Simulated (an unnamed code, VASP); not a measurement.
Ag: VASP beside the unnamed code

```
Ag
1.0
    -2.35377    2.35377    3.05710
     2.35377   -2.35377    3.05710
     2.35377    2.35377   -3.05710
Ag
2
Direct
  0.75000 0.25000 0.50000
  0.00000 0.00000 0.00000
```

Alike in both runs: task relaxation of cell and atoms; functional PBE; k mesh 6 × 6 × 6; occupations gaussian, width 0.1 eV; no spin polarisation.

```csv
,VASP,unnamed code
version,VASP 6.6.1,unnamed code
potentials or method,"VASP PAW PBE potentials, release 64 (Ag), cutoff 600 eV","scalar-relativistic, plane waves, PAW"
valence electrons in the cell,22,38
```

```csv
,VASP,unnamed code,unnamed code less VASP
"gap on the k mesh at the Fermi level, each at its own relaxed structure (eV)",none,none,-
relaxed volume (Å³/atom),19.80,19.82,+0.015
relaxed cell length with the largest relative difference (Å),4.038,4.039,+0.0013
```

A gap of «none» marks a metal or a gap that the smearing closes. VASP's potentials hold 22 valence electrons a cell and the unnamed code's 38, so a difference there can come from the potentials and not from the codes.

Noted on VASP's run: the volume moved by over 15 %.

How long it took:

|  | VASP | unnamed code |
| --- | --- | --- |
| wall time | not given | 22 s |
| run on | 1 core | 2 threads |
| processor | Intel Xeon 8259CL | Arm Neoverse V1 |
| launch command | `mpirun -np 1 vasp_std > vasp.out` | `dft run input.yaml --threads 2 --pin off --max-ram 5120MiB --backend cpu --events-out ev --progress --plain --runs-dir out` |

Each time is that of a single run on a host shared with other jobs, which can slow it. The unnamed code's time covers its whole relaxation, of 18 steps. The unnamed code was a development build.
